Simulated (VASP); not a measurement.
# TiH5 (P3m1) in VASP: single point with PBE

Aim: the single point of TiH5 with PBE.

Everything below comes from runs of VASP 6.6.1. Logs are shortened: lines on timing, memory, paths and dates and some standing lists are left out, and cuts for length are marked.

## (1) The cell of the first run

Symmetry: P3m1, No. 156, trigonal system. Conventional cell: a = 3.099 Å, b = 3.099 Å, c = 5.500 Å, α = 90.00°, β = 90.00°, γ = 120.00°. Ti (site symmetry 3m) has 9 H at 1.77 to 1.99 Å within 2.4 Å. Within 1.9 Å of H (site symmetry m) lie 4 H at 1.41 to 1.69 Å and 1 Ti at 1.77 Å. Within 2.5 Å of H (site symmetry 3m) lie 3 H at 1.88 Å and 3 Ti at 1.99 Å. Within 2.5 Å of H (site symmetry 3m) lie 3 Ti at 1.81 Å and 9 H at 1.88 to 2.43 Å.

The cell was generated, and may not be a known phase.

## (2) Single point, PBE

INCAR reads:

```
PREC     = Accurate       # precision mode
ENCUT    = 500            # plane-wave cutoff, eV
EDIFF    = 1E-6           # SCF threshold, eV
ISMEAR   = 0              # smearing method
SIGMA    = 0.2            # smearing width, eV
LREAL    = False          # projectors in reciprocal space
LASPH    = True           # aspherical terms in the spheres
NELM     = 120            # most SCF steps
ALGO     = Normal         # electronic algorithm
ISIF     = 2              # what is computed and relaxed
LWAVE    = False          # write WAVECAR
LCHARG   = True           # write CHGCAR
GGA      = PE             # functional
LELF     = True           # ELF
LVHAR    = True         
NBANDS   = 18             # bands
GGA_COMPAT= False
```

KPOINTS reads:

```
Automatic mesh
0
Gamma
  5 5 3
```

POSCAR reads:

```
TiH5
1.0
    3.0985718079     -0.0000000026      0.0000000000
   -1.5492859017      2.6834419024      0.0000000000
    0.0000000000      0.0000000000      5.5001515788
Ti H
1 5
Direct
    0.3333333333      0.6666666667      0.5016319430
    0.4847569339      0.5152430661      0.7876070503
    0.4847569339     -0.0304861322      0.7876070503
    1.0304861322      0.5152430661      0.7876070503
    0.6666666667      0.3333333333      0.3451806943
    0.0000000000      0.0000000000      0.4483883319
```

Potentials or basis: VASP PAW PBE potentials, release 64 (Ti_sv, H).

The run is started by

```
$ cat potpaw_PBE.64/Ti_sv/POTCAR potpaw_PBE.64/H/POTCAR > POTCAR
$ mpirun -np 1 vasp_std > vasp.out
```

OUTCAR:

```text
PREC = Accurate
   ENCUT = 500
   EDIFF = 1E-6
   ISMEAR = 0
   LREAL = False
   LASPH = True
   NELM = 120
   ISIF = 2
   GGA = PE

 ion  position               nearest neighbor table
   1  0.333  0.667  0.502-   4 1.77   3 1.77   2 1.77   6 1.81   6 1.81   6 1.81
   2  0.485  0.515  0.788-   1 1.77
   3  0.485  0.970  0.788-   1 1.77
   4  0.030  0.515  0.788-   1 1.77
   5  0.667  0.333  0.345-
   6  0.000  0.000  0.448-   1 1.81   1 1.81   1 1.81

  LATTYP: Found a hexagonal cell.
 ALAT       =     3.0985718079
 C/A-ratio  =     1.7750602277

  Lattice vectors:

 A1 = (   3.0985718079,  -0.0000000026,   0.0000000000)
 A2 = (  -1.5492859017,   2.6834419024,   0.0000000000)
 A3 = (   0.0000000000,   0.0000000000,   5.5001515788)

Analysis of symmetry for initial positions (statically):
=====================================================================
 Subroutine PRICEL returns:
 Original cell was already a primitive cell.

 Routine SETGRP: Setting up the symmetry group for a
 hexagonal supercell.

 Subroutine GETGRP returns: Found  6 space group operations
 (whereof  6 operations were pure point group operations)
 out of a pool of 24 trial point group operations.

The static configuration has the point symmetry C_3v.

Analysis of symmetry for dynamics (positions and initial velocities):
=====================================================================
 Subroutine PRICEL returns:
 Original cell was already a primitive cell.

 Routine SETGRP: Setting up the symmetry group for a
 hexagonal supercell.

 Subroutine GETGRP returns: Found  6 space group operations
 (whereof  6 operations were pure point group operations)
 out of a pool of 24 trial point group operations.

The dynamic configuration has the point symmetry C_3v.

 Subroutine INISYM returns: Found  6 space group operations
 (whereof  6 operations are pure point group operations),
 and found     1 'primitive' translations

----------------------------------------------------------------------------------------

                                     Primitive cell

  volume of cell :      45.7329

  direct lattice vectors                    reciprocal lattice vectors
     3.098571808 -0.000000003  0.000000000     0.322729329  0.186327865  0.000000000
    -1.549285902  2.683441902  0.000000000     0.000000000  0.372655730  0.000000000
     0.000000000  0.000000000  5.500151579     0.000000000  0.000000000  0.181813171

  length of vectors
     3.098571808  3.098571808  5.500151579     0.372655730  0.372655730  0.181813171

  position of ions in fractional coordinates (direct lattice)
     0.333333333  0.666666667  0.501631943
     0.484756934  0.515243066  0.787607050
     0.484756934  0.969513868  0.787607050
     0.030486132  0.515243066  0.787607050
     0.666666667  0.333333333  0.345180694
     0.000000000  0.000000000  0.448388332

  ion indices of the primitive-cell ions
   primitive index   ion index
                 1           1
                 2           2
                 3           3
                 4           4
                 5           5
                 6           6

----------------------------------------------------------------------------------------

 KPOINTS: Automatic mesh

Automatic generation of k-mesh.
 Grid dimensions read from file:
 generate k-points for:    5    5    3

 Generating k-lattice:

  Cartesian coordinates                     Fractional coordinates (reciprocal lattice)
     0.064545866  0.037265573  0.000000000     0.200000000 -0.000000000  0.000000000
     0.000000000  0.074531146  0.000000000     0.000000000  0.200000000  0.000000000
     0.000000000  0.000000000  0.060604390     0.000000000  0.000000000  0.333333333

  Length of vectors
     0.074531146  0.074531146  0.060604390

  Shift w.r.t. Gamma in fractional coordinates (k-lattice)
     0.000000000  0.000000000  0.000000000

 Subroutine IBZKPT returns following result:
 ===========================================

 Found     12 irreducible k-points:

 Following reciprocal coordinates:
            Coordinates               Weight
  0.000000  0.000000  0.000000      1.000000
  0.200000  0.000000  0.000000      6.000000
  0.400000  0.000000  0.000000      6.000000
  0.200000  0.200000  0.000000      6.000000
  0.400000  0.200000  0.000000      6.000000
  0.000000  0.000000  0.333333      2.000000
  0.200000  0.000000  0.333333      6.000000
 -0.000000  0.200000  0.333333      6.000000
  0.400000  0.000000  0.333333      6.000000
  0.000000  0.400000  0.333333      6.000000
  0.200000  0.200000  0.333333     12.000000
  0.400000  0.200000  0.333333     12.000000
   k-points           NKPTS =     12   k-points in BZ     NKDIM =     12   number of bands    NBANDS=     18
   number of dos      NEDOS =    301   number of ions     NIONS =      6
   total plane-waves  NPLWV =  23040
   dimension x,y,z NGX =    24 NGY =   24 NGZ =   40
   dimension x,y,z NGXF=    48 NGYF=   48 NGZF=   80
   ions per type =               1   5
   NGX,Y,Z   is equivalent  to a cutoff of  12.88, 12.88, 12.09 a.u.
   NGXF,Y,Z  is equivalent  to a cutoff of  25.75, 25.75, 24.18 a.u.
 SYSTEM =  unknown system
   PREC   = accura    normal or accurate (medium, high low for compatibility)
   ISTART =      0    job   : 0-new  1-cont  2-samecut
   ICHARG =      2    charge: 1-file 2-atom 10-const
   ISPIN  =      1    spin polarized calculation?
   LNONCOLLINEAR =      F non collinear calculations
   LSORBIT =      F    spin-orbit coupling
   LASPH  =      T    aspherical Exc in radial PAW
   ENCUT  =  500.0 eV  36.75 Ry    6.06 a.u.   5.65  5.65 10.03*2*pi/ulx,y,z
   NELM   =    120;   NELMIN=  2; NELMDL= -5     # of ELM steps
   EDIFF  = 0.1E-05   stopping-criterion for ELM
   LREAL  =      F    real-space projection
   EDIFFG = 0.1E-04   stopping-criterion for IOM
   NSW    =      0    number of steps for IOM
   IBRION =     -1    ionic relax: 0-MD 1-quasi-New 2-CG
   NFREE  =      0    steps in history (QN), initial steepest desc. (CG)
   ISIF   =      2    stress and relaxation
   ISYM   =      2    0-nonsym 1-usesym 2-fastsym
   POTIM  = 0.5000    time-step for ionic-motion
   TEBEG  =    0.0;   TEEND  =   0.0 temperature during run
   PSTRESS=    0.0 pullay stress
   NELECT =      17.0000    total number of electrons
   NUPDOWN=      -1.0000    fix difference up-down
   EMIN   =  10.00;   EMAX   =-10.00  energy-range for DOS
   EFERMI =   0.00;   METHOD = LEGACY
   ISMEAR =     0;   SIGMA  =   0.20  broadening in eV -4-tet -1-fermi 0-gaus
   EFERMI_NEDOS =   21; number of points for ismear=-14 and -15
   IALGO  =     38    algorithm
   IMIX   =      4    mixing-type and parameters
     AMIX     =   0.40;   BMIX     =  1.00
     AMIX_MAG =   1.60;   BMIX_MAG =  1.00
  volume/ion in A,a.u.               =       7.62        51.44
  Fermi-wavevector in a.u.,A,eV,Ry     =   1.177104  2.224405 18.851890  1.385575
  Thomas-Fermi vector in A             =   2.313457
   LORBIT       =      0    0 simple, 1 ext, 2 COOP (PROOUT), +10 PAW based schemes
   GGA     = PE    functional components
   LHFCALC =     F    Hartree Fock is set to
   AEXX    =    0.0000 exact exchange contribution
   IVDW    =     0    specifies the selected vdW correction
   LEPSILON=     F    determine dielectric tensor
   LRPA    =     F    only Hartree local field effects (RPA)
 non-spin polarized calculation
 Gauss-broadening in eV      SIGMA  =   0.20
  energy-cutoff  :      500.00
  volume of cell :       45.73
 maximum number of plane-waves:      1178
 NGX is ok and might be reduce to    24

 number of electron      17.0000000 magnetization

 Free energy of the ion-electron system (eV)
  ---------------------------------------------------
  ext. energy  EPLUGINS =         0.00000000
  ---------------------------------------------------
  free energy    TOTEN  =       -23.50892808 eV

  energy without entropy =      -23.48516003  energy(sigma->0) =      -23.49704406

 E-fermi :   2.8508     XC(G=0):  -8.8837

 val. band max:        2.4330077837   @ k =   0.2000   0.2000   0.0000
 cond. band min:       2.9151252152   @ k =   0.0000   0.0000   0.0000
 fundamental gap:      0.4821174315
 Fermi energy:         2.8507673943

 k-point     1 :       0.0000    0.0000    0.0000
  band No.  band energies     occupation
      1     -54.1727      2.00000
      2     -30.4850      2.00000
      3     -30.3194      2.00000
      4     -30.3194      2.00000
      5      -7.6819      2.00000
      6      -5.0103      2.00000
[... 10 lines left out ...]
     17      17.7106      0.00000
     18      18.0385      0.00000

 k-point     2 :       0.2000    0.0000    0.0000
  band No.  band energies     occupation
      1     -54.1576      2.00000
      2     -30.4688      2.00000
      3     -30.4384      2.00000
      4     -30.3448      2.00000
      5      -6.8883      2.00000
      6      -4.3925      2.00000
[... 10 lines left out ...]
     17      14.6359      0.00000
     18      17.1415      0.00000

 k-point     3 :       0.4000    0.0000    0.0000
  band No.  band energies     occupation
      1     -54.1329      2.00000
      2     -30.6321      2.00000
      3     -30.4364      2.00000
      4     -30.3856      2.00000
      5      -4.8737      2.00000
      6      -3.0111      2.00000
[... 10 lines left out ...]
     17      13.0648      0.00000
     18      13.9996      0.00000

 k-point     4 :       0.2000    0.2000    0.0000
  band No.  band energies     occupation
      1     -54.1377      2.00000
      2     -30.5644      2.00000
      3     -30.4419      2.00000
      4     -30.4106      2.00000
      5      -5.4530      2.00000
      6      -3.3784      2.00000
[... 10 lines left out ...]
     17      14.7378      0.00000
     18      15.2216      0.00000

 k-point     5 :       0.4000    0.2000    0.0000
  band No.  band energies     occupation
      1     -54.1253      2.00000
      2     -30.6216      2.00000
      3     -30.4688      2.00000
      4     -30.4273      2.00000
      5      -3.6592      2.00000
      6      -2.5612      2.00000
[... 10 lines left out ...]
     17      11.8908      0.00000
     18      14.5542      0.00000

 k-point     6 :       0.0000    0.0000    0.3333
  band No.  band energies     occupation
      1     -54.1728      2.00000
      2     -30.4852      2.00000
      3     -30.3194      2.00000
      4     -30.3194      2.00000
      5      -7.5455      2.00000
      6      -5.2604      2.00000
[... 10 lines left out ...]
     17      16.3630      0.00000
     18      18.4256      0.00000

 k-point     7 :       0.2000    0.0000    0.3333
  band No.  band energies     occupation
      1     -54.1576      2.00000
      2     -30.4690      2.00000
      3     -30.4384      2.00000
      4     -30.3448      2.00000
      5      -6.7596      2.00000
      6      -4.6153      2.00000
[... 10 lines left out ...]
     17      14.6834      0.00000
     18      15.5570      0.00000

 k-point     8 :      -0.0000    0.2000    0.3333
  band No.  band energies     occupation
      1     -54.1576      2.00000
      2     -30.4690      2.00000
      3     -30.4384      2.00000
      4     -30.3448      2.00000
      5      -6.7603      2.00000
      6      -4.6130      2.00000
[... 10 lines left out ...]
     17      14.4405      0.00000
     18      15.7068      0.00000

 k-point     9 :       0.4000    0.0000    0.3333
  band No.  band energies     occupation
      1     -54.1329      2.00000
      2     -30.6320      2.00000
      3     -30.4366      2.00000
      4     -30.3856      2.00000
      5      -4.7740      2.00000
      6      -3.1373      2.00000
[... 10 lines left out ...]
     17      13.4863      0.00000
     18      14.5181      0.00000

 k-point    10 :       0.0000    0.4000    0.3333
  band No.  band energies     occupation
      1     -54.1329      2.00000
      2     -30.6320      2.00000
      3     -30.4366      2.00000
      4     -30.3856      2.00000
      5      -4.7820      2.00000
      6      -3.1016      2.00000
[... 10 lines left out ...]
     17      12.8817      0.00000
     18      14.7922      0.00000

 k-point    11 :       0.2000    0.2000    0.3333
  band No.  band energies     occupation
      1     -54.1377      2.00000
      2     -30.5644      2.00000
      3     -30.4420      2.00000
      4     -30.4106      2.00000
      5      -5.3450      2.00000
      6      -3.5312      2.00000
[... 10 lines left out ...]
     17      12.9564      0.00000
     18      15.1502      0.00000

 k-point    12 :       0.4000    0.2000    0.3333
  band No.  band energies     occupation
      1     -54.1253      2.00000
      2     -30.6216      2.00000
      3     -30.4687      2.00000
      4     -30.4274      2.00000
      5      -3.5958      2.00000
      6      -2.5198      2.00000
[... 10 lines left out ...]
     17      12.8416      0.00000
     18      14.9893      0.00000

------------------------ aborting loop because EDIFF is reached ----------------------------------------

  FORCE on cell =-STRESS in cart. coord.  units (eV):
  Direction    XX          YY          ZZ          XY          YZ          ZX
  --------------------------------------------------------------------------------------
  -------------------------------------------------------------------------------------
  Total       -0.1223407     -0.1223407     -0.1176999      0.0000000      0.0000000      0.0000000
  in kB       -4.2860104     -4.2860104     -4.1234265      0.0000000      0.0000000      0.0000000
  external PRESSURE =      -4.2318158 kB  Pullay stress =       0.0000000 kB

 VOLUME and BASIS-vectors are now :
 -----------------------------------------------------------------------------
  energy-cutoff  :      500.00
  volume of cell :       45.73
      direct lattice vectors                 reciprocal lattice vectors
     3.098571808 -0.000000003  0.000000000     0.322729329  0.186327865  0.000000000
    -1.549285902  2.683441902  0.000000000     0.000000000  0.372655730  0.000000000
     0.000000000  0.000000000  5.500151579     0.000000000  0.000000000  0.181813171

 POSITION                                       TOTAL-FORCE (eV/Angst)
 -----------------------------------------------------------------------------------
      0.00000      1.78896      2.75905         0.000000     -0.000000      0.005063
      0.70380      1.38262      4.33196         0.006207     -0.003584     -0.005016
      0.00000      2.60163      4.33196         0.000000      0.007167     -0.005016
     -0.70380      1.38262      4.33196        -0.006207     -0.003584     -0.005016
      1.54929      0.89448      1.89855         0.000000     -0.000000      0.007140
      0.00000      0.00000      2.46620         0.000000     -0.000000      0.002845
 -----------------------------------------------------------------------------------
    total drift:                                0.000000     -0.000000     -0.000148

  FREE ENERGIE OF THE ION-ELECTRON SYSTEM (eV)
  ---------------------------------------------------
  free  energy   TOTEN  =       -23.5089280807 eV

  energy  without entropy=      -23.4851600341  energy(sigma->0) =      -23.49704406
```

Wall time 13 s (1 thread of Intel Xeon 8481C, shared host); peak memory 0.15 GiB.

What came out:

- Free energy: -23.5089 eV
- Pressure: -0.4 GPa
- Largest force: 0.009 eV/Å
- Band gap on the k mesh: zero (an odd number of electrons rules out a gap without spin polarisation)

Forces in eV/Å, atoms in the order of the input:
```
Ti   0.000  0.000  0.005
H    0.006 -0.004 -0.005
H    0.000  0.007 -0.005
H   -0.006 -0.004 -0.005
H    0.000  0.000  0.007
H    0.000  0.000  0.003
```

Levels at points of the mesh, in eV from the Fermi level:
```
           k point  band 5  band 6  band 7  band 8  band 9  band 10  band 11  band 12
(0.00, 0.00, 0.00)  -10.53   -7.86   -1.51    0.06    0.06     0.95     0.95     3.24
```

Caveat: the k points lie up to 0.47 Å⁻¹ apart, too coarse for converged energies and pressures of a metal; an odd number of electrons without spin polarisation forces a metal; a magnetic or distorted state may lie lower.

The gap in the log of VASP goes by the Fermi energy; the results here count the filled bands.